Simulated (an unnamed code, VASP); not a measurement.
Two plane-wave programs on Al2GaN3

```
Al Ga N
1.0
     5.46853    0.00000    0.00000
    -2.73426    4.73588    0.00000
     0.00000    0.00000    5.10316
Al Ga N
4 2 6
Direct
  0.66880 0.00000 0.99725
  0.33120 0.33120 0.99725
  0.00000 0.66880 0.99725
  0.00000 0.00000 0.49864
  0.66667 0.33333 0.49852
  0.33333 0.66667 0.49852
  0.67553 0.00000 0.37155
  0.32447 0.32447 0.37155
  0.00000 0.67553 0.37155
  0.00000 0.00000 0.87386
  0.66667 0.33333 0.88702
  0.33333 0.66667 0.88702
```

Alike in both runs: task relaxation of cell and atoms; functional PBE; k mesh 6 × 6 × 4; occupations gaussian, width 0.1 eV; no spin polarisation.

```csv
,VASP,unnamed code
version,VASP 6.6.1,unnamed code
potentials or method,"VASP PAW PBE potentials, release 64 (Al, Ga_d, N), cutoff 600 eV","scalar-relativistic, plane waves, PAW"
valence electrons in the cell,68,68
```

```tsv
	VASP	unnamed code	unnamed code less VASP
gap on the k mesh at the Fermi level, each at its own relaxed structure (eV)	3.21	3.20	-0.008
relaxed volume (Å³/atom)	11.01	11.01	0.000
relaxed cell length with the largest relative difference (Å)	5.469	5.469	0.0000
```

Noted on VASP's run: the relaxation stopped at its first step, so nothing moved.

Time and hardware:

|  | VASP | unnamed code |
| --- | --- | --- |
| wall time | not given | 33 s |
| run on | 1 core | 1 thread |
| processor | Intel Xeon Platinum 8488C (Sapphire Rapids) | Arm Neoverse V1 |
| launch command | `mpirun -np 1 vasp_std > vasp.out` | `dft run input.yaml --threads 1 --pin off --max-ram 2560MiB --backend cpu --events-out ev --progress --plain --runs-dir out` |

Each time is that of a single run on a shared host, so it is rough. The unnamed code's time covers its whole relaxation, of 2 steps. The unnamed code was a development build. These times show the scale of the cost.
